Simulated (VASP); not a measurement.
# Sb in VASP: single point with PBE

Aim: the single point of Sb with PBE.

All numbers are computed with VASP 6.6.1; they aren't measurements. Logs are shortened: lines on timing, memory, paths and dates and some standing lists are left out, and cuts for length are marked.

## (1) The cell of the first run

The cell holds a slab with vacuum, 4 atoms: a = 5.129 Å, b = 4.240 Å, c = 29.022 Å, α = 90.00°, β = 90.00°, γ = 90.00°.

## (2) Single point, PBE

Input file INCAR:

```
  ALGO = Normal
  DIPOL = 0.5 0.5 0.327
  EDIFF = 1E-6
  ENCUT = 400
  GGA = PE
  GGA_COMPAT = False
  IDIPOL = 3
  ISIF = 2
  ISMEAR = -1
  LASPH = True
  LCHARG = False
  LDIPOL = True
  LREAL = False
  LWAVE = False
  NBANDS = 38
  NELM = 120
  NELMDL = -8
  PREC = Accurate
  SIGMA = 0.02
```

Input file KPOINTS:

```
k-points
0
Gamma
  6 6 1
```

Input file POSCAR:

```
Sb
1.0
    5.1294153392      0.0000000000      0.0000000000
    0.0000000000      4.2400764228      0.0000000000
    0.0000000000      0.0000000000     29.0216962420
Sb
4
Direct
    0.0594216653      0.0000000000      0.3752152931
    0.4405783347      0.5000000000      0.3752152931
    0.5594216653      0.5000000000      0.2794673224
    0.9405783347      0.0000000000      0.2794673224
```

Potentials or basis: VASP PAW PBE potentials, release 64 (Sb_d_GW).

On the command line:

```console
cat potpaw_PBE.64/Sb_d_GW/POTCAR > POTCAR
mpirun -np 1 vasp_std > vasp.out
```

OUTCAR:

```text
EDIFF = 1E-6
   ENCUT = 400
   GGA = PE
   ISIF = 2
   ISMEAR = -1
   LASPH = True
   LREAL = False
   NELM = 120
   NELMDL = -8
   PREC = Accurate

 ion  position               nearest neighbor table
   1  0.059  0.000  0.375-   4 2.84   2 2.88   2 2.88
   2  0.441  0.500  0.375-   3 2.84   1 2.88   1 2.88
   3  0.559  0.500  0.279-   2 2.84   4 2.88   4 2.88
   4  0.941  0.000  0.279-   1 2.84   3 2.88   3 2.88

  LATTYP: Found a simple orthorhombic cell.
 ALAT       =     4.2400764228
 B/A-ratio  =     1.2097459639
 C/A-ratio  =     6.8446163107

  Lattice vectors:

 A1 = (   0.0000000000,  -4.2400764228,   0.0000000000)
 A2 = (   5.1294153392,   0.0000000000,   0.0000000000)
 A3 = (   0.0000000000,   0.0000000000,  29.0216962420)

Analysis of symmetry for initial positions (statically):
=====================================================================
 Subroutine PRICEL returns:
 Original cell was already a primitive cell.

 Routine SETGRP: Setting up the symmetry group for a
 simple orthorhombic supercell.

 Subroutine GETGRP returns: Found  8 space group operations
 (whereof  2 operations were pure point group operations)
 out of a pool of  8 trial point group operations.

The static configuration has the point symmetry C_1h.
 The point group associated with its full space group is D_2h.

Analysis of symmetry for dynamics (positions and initial velocities):
=====================================================================
 Subroutine PRICEL returns:
 Original cell was already a primitive cell.

 Routine SETGRP: Setting up the symmetry group for a
 simple orthorhombic supercell.

 Subroutine GETGRP returns: Found  8 space group operations
 (whereof  2 operations were pure point group operations)
 out of a pool of  8 trial point group operations.

The dynamic configuration has the point symmetry C_1h.
 The point group associated with its full space group is D_2h.

 Subroutine INISYM returns: Found  8 space group operations
 (whereof  2 operations are pure point group operations),
 and found     1 'primitive' translations

----------------------------------------------------------------------------------------

                                     Primitive cell

  volume of cell :     631.1962

  direct lattice vectors                    reciprocal lattice vectors
     5.129415339  0.000000000  0.000000000     0.194953993  0.000000000  0.000000000
     0.000000000  4.240076423  0.000000000     0.000000000  0.235844806  0.000000000
     0.000000000  0.000000000 29.021696242     0.000000000  0.000000000  0.034456980

  length of vectors
     5.129415339  4.240076423 29.021696242     0.194953993  0.235844806  0.034456980

  position of ions in fractional coordinates (direct lattice)
     0.059421665  0.000000000  0.375215293
     0.440578335  0.500000000  0.375215293
     0.559421665  0.500000000  0.279467322
     0.940578335  0.000000000  0.279467322

  ion indices of the primitive-cell ions
   primitive index   ion index
                 1           1
                 2           2
                 3           3
                 4           4

----------------------------------------------------------------------------------------

 KPOINTS: k-points

Automatic generation of k-mesh.
 Grid dimensions read from file:
 generate k-points for:    6    6    1

 Generating k-lattice:

  Cartesian coordinates                     Fractional coordinates (reciprocal lattice)
     0.032492332  0.000000000  0.000000000     0.166666667  0.000000000  0.000000000
     0.000000000  0.039307468  0.000000000     0.000000000  0.166666667  0.000000000
     0.000000000  0.000000000  0.034456980     0.000000000  0.000000000  1.000000000

  Length of vectors
     0.032492332  0.039307468  0.034456980

  Shift w.r.t. Gamma in fractional coordinates (k-lattice)
     0.000000000  0.000000000  0.000000000

 Subroutine IBZKPT returns following result:
 ===========================================

 Found     16 irreducible k-points:

 Following reciprocal coordinates:
            Coordinates               Weight
  0.000000  0.000000  0.000000      1.000000
  0.166667  0.000000  0.000000      2.000000
  0.333333  0.000000  0.000000      2.000000
  0.500000  0.000000  0.000000      1.000000
  0.000000  0.166667  0.000000      2.000000
  0.166667  0.166667  0.000000      4.000000
[... 8 lines left out ...]
  0.333333  0.500000  0.000000      2.000000
  0.500000  0.500000  0.000000      1.000000
   k-points           NKPTS =     16   k-points in BZ     NKDIM =     16   number of bands    NBANDS=     38
   number of dos      NEDOS =    301   number of ions     NIONS =      4
   total plane-waves  NPLWV = 193536
   dimension x,y,z NGX =    36 NGY =   28 NGZ =  192
   dimension x,y,z NGXF=    72 NGYF=   56 NGZF=  384
   ions per type =               4
   NGX,Y,Z   is equivalent  to a cutoff of  11.67, 10.98, 11.00 a.u.
   NGXF,Y,Z  is equivalent  to a cutoff of  23.34, 21.96, 22.00 a.u.
 SYSTEM =  unknown system
   PREC   = accura    normal or accurate (medium, high low for compatibility)
   ISTART =      0    job   : 0-new  1-cont  2-samecut
   ICHARG =      2    charge: 1-file 2-atom 10-const
   ISPIN  =      1    spin polarized calculation?
   LNONCOLLINEAR =      F non collinear calculations
   LSORBIT =      F    spin-orbit coupling
   LASPH  =      T    aspherical Exc in radial PAW
   ENCUT  =  400.0 eV  29.40 Ry    5.42 a.u.   8.36  6.91 47.33*2*pi/ulx,y,z
   NELM   =    120;   NELMIN=  2; NELMDL= -8     # of ELM steps
   EDIFF  = 0.1E-05   stopping-criterion for ELM
   LREAL  =      F    real-space projection
   EDIFFG = 0.1E-04   stopping-criterion for IOM
   NSW    =      0    number of steps for IOM
   IBRION =     -1    ionic relax: 0-MD 1-quasi-New 2-CG
   NFREE  =      0    steps in history (QN), initial steepest desc. (CG)
   ISIF   =      2    stress and relaxation
   ISYM   =      2    0-nonsym 1-usesym 2-fastsym
   POTIM  = 0.5000    time-step for ionic-motion
   TEBEG  =    0.0;   TEEND  =   0.0 temperature during run
   PSTRESS=    0.0 pullay stress
   NELECT =      60.0000    total number of electrons
   NUPDOWN=      -1.0000    fix difference up-down
   EMIN   =  10.00;   EMAX   =-10.00  energy-range for DOS
   EFERMI =   0.00;   METHOD = LEGACY
   ISMEAR =    -1;   SIGMA  =   0.02  broadening in eV -4-tet -1-fermi 0-gaus
   EFERMI_NEDOS =   21; number of points for ismear=-14 and -15
   IALGO  =     38    algorithm
   IMIX   =      4    mixing-type and parameters
     AMIX     =   0.40;   BMIX     =  1.00
     AMIX_MAG =   1.60;   BMIX_MAG =  1.00
  volume/ion in A,a.u.               =     157.80      1064.88
  Fermi-wavevector in a.u.,A,eV,Ry     =   0.747143  1.411896  7.595083  0.558223
  Thomas-Fermi vector in A             =   1.843129
   LORBIT       =      0    0 simple, 1 ext, 2 COOP (PROOUT), +10 PAW based schemes
   GGA     = PE    functional components
   LHFCALC =     F    Hartree Fock is set to
   AEXX    =    0.0000 exact exchange contribution
   IVDW    =     0    specifies the selected vdW correction
   LEPSILON=     F    determine dielectric tensor
   LRPA    =     F    only Hartree local field effects (RPA)
 non-spin polarized calculation
  energy-cutoff  :      400.00
  volume of cell :      631.20
 maximum number of plane-waves:     11534
 NGX is ok and might be reduce to    36

 dipolmoment           0.000000      0.000000      0.000001 electrons x Angstroem

 number of electron      59.9999965 magnetization

 dipolmoment           0.000000      0.000000     -0.000002 electrons x Angstroem

 Free energy of the ion-electron system (eV)
  ---------------------------------------------------
  ext. energy  EPLUGINS =         0.00000000
  ---------------------------------------------------
  free energy    TOTEN  =       -16.22779592 eV

  energy without entropy =      -16.22779587  energy(sigma->0) =      -16.22779590

 E-fermi :  -2.1799     XC(G=0):  -2.3753

 val. band max:       -2.4621000459   @ k =   0.3333   0.0000   0.0000
 cond. band min:      -1.9115396815   @ k =   0.0000   0.0000   0.0000
 fundamental gap:      0.5505603644
 Fermi energy:        -2.1799350510

 k-point     1 :       0.0000    0.0000    0.0000
  band No.  band energies     occupation
      1     -31.4603      2.00000
      2     -31.4576      2.00000
      3     -31.4462      2.00000
      4     -31.3884      2.00000
      5     -31.3767      2.00000
      6     -31.3459      2.00000
[... 30 lines left out ...]
     37       1.8525      0.00000
     38       1.9802      0.00000

 k-point     2 :       0.1667    0.0000    0.0000
  band No.  band energies     occupation
      1     -31.4579      2.00000
      2     -31.4553      2.00000
      3     -31.4423      2.00000
      4     -31.3908      2.00000
      5     -31.3762      2.00000
      6     -31.3544      2.00000
[... 30 lines left out ...]
     37       1.6870      0.00000
     38       1.7353      0.00000

 k-point     3 :       0.3333    0.0000    0.0000
  band No.  band energies     occupation
      1     -31.4526      2.00000
      2     -31.4509      2.00000
      3     -31.4314      2.00000
      4     -31.3999      2.00000
      5     -31.3747      2.00000
      6     -31.3661      2.00000
[... 30 lines left out ...]
     37       1.8857      0.00000
     38       2.2545      0.00000

 k-point     4 :       0.5000    0.0000    0.0000
  band No.  band energies     occupation
      1     -31.4492      2.00000
      2     -31.4492      2.00000
      3     -31.4156      2.00000
      4     -31.4156      2.00000
      5     -31.3721      2.00000
      6     -31.3721      2.00000
[... 30 lines left out ...]
     37       2.6243      0.00000
     38       2.6243      0.00000
[... 375 lines left out ...]
      4     -31.3763      2.00000
      5     -31.3534      2.00000
      6     -31.3534      2.00000
[... 30 lines left out ...]
     37       2.6355      0.00000
     38       2.6355      0.00000

 k-point    15 :       0.3333    0.5000    0.0000
  band No.  band energies     occupation
      1     -31.4411      2.00000
      2     -31.4411      2.00000
      3     -31.3844      2.00000
      4     -31.3844      2.00000
      5     -31.3473      2.00000
      6     -31.3473      2.00000
[... 30 lines left out ...]
     37       2.2323      0.00000
     38       2.2323      0.00000

 k-point    16 :       0.5000    0.5000    0.0000
  band No.  band energies     occupation
      1     -31.4420      2.00000
      2     -31.4420      2.00000
      3     -31.3874      2.00000
      4     -31.3874      2.00000
      5     -31.3450      2.00000
      6     -31.3450      2.00000
[... 30 lines left out ...]
     37       2.9606      0.00000
     38       2.9607      0.00000

------------------------ aborting loop because EDIFF is reached ----------------------------------------

 vacuum level on the upper side and lower side of the slab       (xc-potential included)        -0.006        -0.006

  FORCE on cell =-STRESS in cart. coord.  units (eV):
  Direction    XX          YY          ZZ          XY          YZ          ZX
  --------------------------------------------------------------------------------------
  -------------------------------------------------------------------------------------
  Total        0.3282025      0.7721899      0.6179165      0.0000000      0.0000000      0.0000000
  in kB        0.8330828      1.9600644      1.5684694      0.0000000      0.0000000      0.0000000
  external PRESSURE =       1.4538722 kB  Pullay stress =       0.0000000 kB

 VOLUME and BASIS-vectors are now :
 -----------------------------------------------------------------------------
  energy-cutoff  :      400.00
  volume of cell :      631.20
      direct lattice vectors                 reciprocal lattice vectors
     5.129415339  0.000000000  0.000000000     0.194953993  0.000000000  0.000000000
     0.000000000  4.240076423  0.000000000     0.000000000  0.235844806  0.000000000
     0.000000000  0.000000000 29.021696242     0.000000000  0.000000000  0.034456980

 POSITION                                       TOTAL-FORCE (eV/Angst)
 -----------------------------------------------------------------------------------
      0.30480      0.00000     10.88938        -0.200471      0.000000      0.154502
      2.25991      2.12004     10.88938         0.200471     -0.000000      0.154502
      2.86951      2.12004      8.11062        -0.200471     -0.000000     -0.154502
      4.82462      0.00000      8.11062         0.200471     -0.000000     -0.154502
 -----------------------------------------------------------------------------------
    total drift:                               -0.000000      0.000000     -0.001028

  FREE ENERGIE OF THE ION-ELECTRON SYSTEM (eV)
  ---------------------------------------------------
  free  energy   TOTEN  =       -16.2277959212 eV

  energy  without entropy=      -16.2277958722  energy(sigma->0) =      -16.22779590

 vacuum level on the upper side and lower side of the slab         1.750         1.750
```

Wall time 10 min (1 thread of AMD EPYC 7R13 (Zen 3), shared host); peak memory 0.54 GiB.

Results:

| Item | Value |
| --- | --- |
| Free energy | -16.2278 eV |
| Largest force | 0.253 eV/Å |

Forces on the atoms (eV/Å):
```
Sb  -0.200  0.000  0.155
Sb   0.200  0.000  0.155
Sb  -0.200  0.000 -0.155
Sb   0.200  0.000 -0.155
```

Caveat: spin-orbit coupling is left out, which moves the levels of the heavy elements.
